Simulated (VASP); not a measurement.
Write the native input for VASP 6.6.1 that does the following.

```
Task                            : G0W0 quasiparticle levels
Functional                      : r2SCAN
Potentials or basis             : VASP PAW PBE potentials, release 64 (K_sv_GW, F_GW)
Cutoff                          : 500 eV
k mesh                          : 6 × 6 × 6
Occupations                     : gaussian, width 0.01 eV
Spin                            : no spin polarisation
Dipole correction               : no
GW scheme                       : G0W0
GW iterations                   : 1
Cutoff of the response function : 200
Frequency points                : 96
Empty bands                     : 341
Further INCAR settings          : ALGO = EVGW0; EDIFF = 1e-08; NBANDS = 349
```

Crystal: KF.

```xyz
2
Lattice="3.1789 0.0000 0.0000 0.0000 3.1789 0.0000 0.0000 0.0000 3.1789" Properties=species:S:1:pos:R:3 pbc="T T T"
K     0.0000    0.0000    0.0000
F     1.5894    1.5894    1.5894
```

The input as run:

POSCAR

```
KF
1.0
    3.1788706642      0.0000000000      0.0000000000
    0.0000000000      3.1788706642      0.0000000000
    0.0000000000      0.0000000000      3.1788706642
K F
1 1
Direct
    0.0000000000      0.0000000000      0.0000000000
    0.5000000000      0.5000000000      0.5000000000
```

INCAR.step1

```
SYSTEM = KF
  PREC = Accurate
  ENCUT = 500
  EDIFF = 1E-8
  ISMEAR = 0
  SIGMA = 0.01
  LREAL = .False.
  LASPH = .True.
  NELM = 80
  ALGO = Normal
  LWAVE = .True.
  LCHARG = .False.
  METAGGA = R2SCAN
  LMIXTAU = .True.
```

INCAR.step2

```
SYSTEM = KF
  PREC = Accurate
  ENCUT = 500
  EDIFF = 1E-8
  ISMEAR = 0
  SIGMA = 0.01
  LREAL = .False.
  LASPH = .True.
  NELM = 1
  ALGO = Exact
  LWAVE = .True.
  LCHARG = .False.
  METAGGA = R2SCAN
  LMIXTAU = .True.
  NBANDS = 349
  LOPTICS = .True.
  ISTART = 1
```

INCAR.step3

```
SYSTEM = KF
  PREC = Accurate
  ENCUT = 500
  EDIFF = 1E-8
  ISMEAR = 0
  SIGMA = 0.01
  LREAL = .False.
  LASPH = .True.
  ALGO = EVGW0
  LWAVE = .False.
  LCHARG = .False.
  METAGGA = R2SCAN
  LMIXTAU = .True.
  NELMGW = 1
  NBANDS = 349
  ENCUTGW = 200
  NOMEGA = 96
  PRECFOCK = Fast
  ISTART = 1
  NBANDSGW = 16
  OMEGAMAX = 20
```

KPOINTS

```
regular mesh
0
Gamma
  6 6 6
  0 0 0
```

Potentials or basis: VASP PAW PBE potentials, release 64 (K_sv_GW, F_GW).

Launch:

```sh
$ cat potpaw_PBE.64/K_sv_GW/POTCAR potpaw_PBE.64/F_GW/POTCAR > POTCAR
$ cp INCAR.step1 INCAR
$ mpirun -np 1 vasp_std > vasp.out
$ cp INCAR.step2 INCAR
$ mpirun -np 1 vasp_std > vasp.out
$ cp INCAR.step3 INCAR
$ mpirun -np 1 vasp_std > vasp.out
```

It gave:

| Quantity | Value |
| --- | --- |
| Quasiparticle gap | 10.77 eV |
| Least direct quasiparticle gap | 10.81 eV |
| Band gap of the starting levels on the mesh | 7.74 eV |
| Least direct gap of the starting levels on the mesh | 7.77 eV |

Caveat: bands, screening cutoff and mesh are small and nothing is extrapolated, so the quasiparticle values aren't converged; the structure was generated, so it needn't be the stable form of KF.

It took 15 min on 1 thread of Intel(R) Xeon(R) 6975P-C (Granite Rapids), on a shared host, peak memory 1.6 GiB.
